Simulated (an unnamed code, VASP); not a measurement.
Li2SiN3 in VASP and in the unnamed code

Contents of INCAR:

```
SYSTEM = Li2SiN3
PREC = Accurate
ENCUT = 520
EDIFF = 1E-7
ISMEAR = 0
SIGMA = 0.1
LREAL = .False.
LASPH = .True.
NELM = 100
ALGO = Normal
ISIF = 2
LWAVE = .False.
LCHARG = .False.
GGA = PE
NBANDS = 22
```

The input KPOINTS:

```
regular mesh
0
Gamma
  12 12 12
  0 0 0
```

File POSCAR:

```
Li2SiN3
1.0
    2.3983397402      1.3846820946      2.5063305452
   -2.3983397402      1.3846820946      2.5063305452
    0.0000000000     -2.7693641893      2.5063305452
Li Si N
2 1 3
Direct
    0.6451763244      0.6451763244      0.6451763244
    0.3548236756      0.3548236756      0.3548236756
    0.0000000000      0.0000000000      0.0000000000
    0.0000000000      0.5000000000      0.0000000000
    0.5000000000      0.0000000000      0.0000000000
    0.0000000000      0.0000000000      0.5000000000
```

Input for the unnamed code:

```yaml
crystal:
  lattice:
    - [2.3983397402, 1.3846820946, 2.5063305452]
    - [-2.3983397402, 1.3846820946, 2.5063305452]
    - [0.0, -2.7693641893, 2.5063305452]
  atoms:
    - { symbol: Li, position: [0.6451763244, 0.6451763244, 0.6451763244] }
    - { symbol: Li, position: [0.3548236756, 0.3548236756, 0.3548236756] }
    - { symbol: Si, position: [0.0, 0.0, 0.0] }
    - { symbol: "N", position: [0.0, 0.5, 0.0] }
    - { symbol: "N", position: [0.5, 0.0, 0.0] }
    - { symbol: "N", position: [0.0, 0.0, 0.5] }
basis:
  ecutwfc: 420
kpoints:
  mp_grid: { grid: [12, 12, 12] }
  band_path:
    path:
      - [[0.0, 0.0, 0.0], [0.5, 0.5, 0.5], [0.62984843, 0.37015157, 0.5]]
      - [[0.5, -0.37015157, 0.37015157], [0.5, 0.0, 0.0], [0.0, 0.0, 0.0], [0.43507579, -0.43507579, 0.0]]
      - [[0.56492421, 0.0, 0.43507579], [0.5, 0.0, 0.5], [0.0, 0.0, 0.0]]
    npoints: 14
hamiltonian:
  xc: pbe
scf:
  occupations: { method: gaussian, width: 0.1 }
  n_extra_bands: 15
output:
  forces: true
  stress: true
  eigenvalues: true
  populations: true
  dos: { projected: true, de: 0.02, nscf_kmesh: { grid: [15, 15, 15] } }
  bader: true
```

Alike in both runs: task single point; functional PBE; k mesh 12 × 12 × 12; occupations gaussian, width 0.1 eV; no spin polarisation.

```csv
,VASP,unnamed code
version,VASP 6.6.1,unnamed code
potentials or method,"VASP PAW PBE potentials, release 64 (Li_sv, Si, N)","scalar-relativistic, plane waves, PAW"
plane-wave cutoff (eV),520,420
valence electrons in the cell,25,25
```

VASP gave:

```
gap on the k mesh at the Fermi level (eV) : none
rms of the force components (eV/Å)        : 0.010
```

Problem. Which values does the unnamed code return?

Solution. gap on the k mesh at the Fermi level (eV): none; rms of the force components (eV/Å): 0.000.

Atom by atom the forces differ by 0.010 eV/Å (rms over components). A gap of «none» marks a metal or a gap that the smearing closes.

Noted on VASP's run: the cutoff is under 1.25 times that of the potentials, so the pressure is a little rough.

Time and hardware:

|  | VASP | unnamed code |
| --- | --- | --- |
| wall time | not given | 148 s |
| run on | 1 core | 1 thread |
| processor | Intel Xeon 8259CL | Intel Xeon at 2.5 GHz (Skylake/Cascade Lake) |
| launch command | `mpirun -np 1 vasp_std > vasp.out` | `dft run input.yaml --threads 1 --pin off --max-ram 2560MiB --backend cpu --events-out ev --progress --plain --runs-dir out` |

Each run was timed once on a shared host, so it is rough. A run may also have computed things that aren't shown. The unnamed code was a development build. These times show the scale of the cost.
